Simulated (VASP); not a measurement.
The system is CuI.

```
I Cu
1.0
     4.09020    0.00000    0.00000
     0.00000    4.09020    0.00000
     0.00000    0.00000    6.55146
I Cu
2 2
Direct
  0.01153 0.49933 0.75912
  0.48093 0.99430 0.25526
  0.01252 0.99874 0.98460
  0.49985 0.52484 0.99851
```

This cell differs from its parent crystal: atoms moved at random.

- Program: VASP 6.6.1
- Task: relaxation of the atoms
- Functional: PBE
- Potentials or basis: VASP PAW PBE potentials, release 64 (I, Cu)
- Cutoff: 590 eV
- k mesh: 6 × 6 × 4
- Occupations: gaussian, width 0.03 eV
- Spin: no spin polarisation

At the start: pressure 3.6 GPa; volume 27.40 Å³/atom.

Q: Where does the relaxation end?

A: Over 30 steps the energy falls by 33.2 meV/atom; space group P1 (No. 1, to 0.1 Å) before, C2/m (No. 12, to 0.1 Å).

Step by step:
```csv
step,energy change (eV),largest force (eV/Å),pressure (GPa)
1,0.0000,1.1672,3.57
2,-0.0787,0.6302,2.27
3,-0.1220,0.1910,0.48
4,-0.1222,0.1847,0.57
5,-0.1258,0.1437,0.64
6,-0.1310,0.0524,0.89
7,-0.1312,0.0569,0.96
8,-0.1320,0.0436,0.92
9,-0.1326,0.0198,0.85
10,-0.1327,0.0076,0.88
11,-0.1327,0.0053,0.90
12,-0.1327,0.0038,0.89
13,-0.1328,0.0037,0.88
14,-0.1328,0.0024,0.90
15,-0.1328,0.0029,0.89
16,-0.1328,0.0031,0.90
17,-0.1328,0.0038,0.90
18,-0.1328,0.0089,0.89
19,-0.1328,0.0088,0.90
20,-0.1328,0.0085,0.92
21,-0.1328,0.0076,0.91
22,-0.1328,0.0062,0.90
23,-0.1328,0.0051,0.89
24,-0.1328,0.0053,0.91
25,-0.1328,0.0040,0.92
26,-0.1329,0.0046,0.94
27,-0.1329,0.0022,0.93
28,-0.1329,0.0023,0.93
29,-0.1329,0.0022,0.92
30,-0.1329,0.0016,0.92
```

Final structure:
```xyz
4
Lattice="4.0902 0.0000 0.0000 0.0000 4.0902 0.0000 0.0000 0.0000 6.5515" Properties=species:S:1:pos:R:3 pbc="T T T"
I     0.0235    2.0196    4.8444
I     2.0319    0.0606    1.6989
Cu    4.0701    4.0484    6.5487
Cu    2.0747    2.1222    6.5460
```

Caveat: the cell differs from its parent crystal (atoms moved at random).

The PBE relaxation behind this (4 atoms in its input) took 9.8 min (wall time) on 4 MPI ranks of Intel Xeon Platinum 8488C (Sapphire Rapids). Launch command: `mpirun -np 4 vasp_std > vasp.out`. The host was shared with other jobs.
